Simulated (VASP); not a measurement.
# MoSe: single point with PBEsol

Crystal: MoSe.

```
Mo Se
1.0
     3.30193    0.00000    0.00000
     0.00000    3.30193    0.00000
     0.00000    0.00000    3.30193
Mo Se
1 1
Direct
  0.00000 0.00000 0.00000
  0.50000 0.50000 0.50000
```

- Program: VASP 6.6.1
- Task: single point
- Functional: PBEsol
- Potentials or basis: VASP PAW PBE potentials, release 64 (Mo_sv, Se)
- Cutoff: 500 eV
- k mesh: 14 × 14 × 14
- Occupations: gaussian, width 0.1 eV
- Spin: no spin polarisation

```yaml
Pressure: -23.8 GPa
Band_gap_on_the_k_mesh: zero (bands 10 and 11 overlap by 2.49 eV)
```

Levels at points of the mesh, in eV from the Fermi level:
| k point | band 6 | band 7 | band 8 | band 9 | band 10 | band 11 | band 12 | band 13 | band 14 | band 15 |
| --- | --- | --- | --- | --- | --- | --- | --- | --- | --- | --- |
| (0.00, 0.00, 0.00) | -2.83 | -2.83 | -1.75 | -1.75 | -1.75 | 0.53 | 0.53 | 0.53 | 1.91 | 8.89 |
| (0.50, 0.00, 0.00) | -7.70 | -3.19 | -3.19 | -2.10 | 0.77 | 1.55 | 3.36 | 3.36 | 4.88 | 5.68 |
| (0.50, 0.50, 0.00) | -5.51 | -5.51 | -2.63 | -0.72 | -0.72 | -0.44 | -0.03 | 1.80 | 4.07 | 9.57 |
| (0.50, 0.50, 0.50) | -6.47 | -6.47 | -6.47 | 1.88 | 1.88 | 2.76 | 2.76 | 2.76 | 3.69 | 3.69 |

Wall time 23 s on 1 thread of Intel Xeon 8481C, on a shared host, peak memory 0.19 GiB.

Caveat: the cell stands under tension; the PAW data sets were made with another functional, which shifts forces and pressure a little.
